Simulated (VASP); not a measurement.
Here is a VASP 6.6.1 calculation.

The input INCAR:

```
SYSTEM = Ge7P
PREC = Accurate ; ENCUT = 500
EDIFF = 1E-6 ; ISMEAR = 0
SIGMA = 0.2 ; LREAL = .False.
LASPH = .True. ; NELM = 120
ALGO = Normal ; ISIF = 2
LWAVE = .False. ; LCHARG = .True.
GGA = PE ; LELF = .True.
LVHAR = .True. ; NBANDS = 62
GGA_COMPAT = .False.
```

Contents of KPOINTS:

```
regular mesh
0
Gamma
  3 3 3
  0 0 0
```

Contents of POSCAR:

```
Ge7P
1.0
    6.4450634913      0.0000000000      0.0000000000
   -3.2225317457      5.5815887125      0.0000000000
    0.0000000000      0.0000000000      4.2151655500
Ge P
7 1
Direct
    1.0220515403      0.5110257701      0.5000000000
    0.4889742299      0.5110257701      0.5000000000
    0.4889742299     -0.0220515403      0.5000000000
    0.1565968987      0.3131937974      0.0000000000
    0.1565968987      0.8434031013      0.0000000000
    0.6868062026      0.8434031013      0.0000000000
    0.6666666667      0.3333333333      0.0000000000
    0.0000000000      0.0000000000      0.5000000000
```

Potentials or basis: VASP PAW PBE potentials, release 64 (Ge_d, P).

The run is started by

```console
$ cat potpaw_PBE.64/Ge_d/POTCAR potpaw_PBE.64/P/POTCAR > POTCAR
$ mpirun -np 1 vasp_std > vasp.out
```

Task: Estimate the largest force.

Result: 0.023 eV/Å.

Task: Estimate the band gap on the k mesh.

Result: Zero (an odd number of electrons rules out a gap without spin polarisation).

Task: Predict the pressure.

Result: -0.3 GPa.

Forces on the atoms (eV/Å):
```
Ge  -0.020 -0.011  0.000
Ge   0.020 -0.011  0.000
Ge   0.000  0.023  0.000
Ge   0.000  0.014  0.000
Ge   0.012 -0.007  0.000
Ge  -0.012 -0.007  0.000
Ge   0.000  0.000  0.000
P    0.000  0.000  0.000
```

Caveat: the k points lie up to 0.50 Å⁻¹ apart, too coarse for converged energies and pressures of a metal; an odd number of electrons without spin polarisation forces a metal; a magnetic or distorted state may lie lower.

The PBE single point behind this (8 atoms in its input) took 68 s of wall time on one MPI rank of Intel Xeon 8481C. The host was shared, so the time is rough.
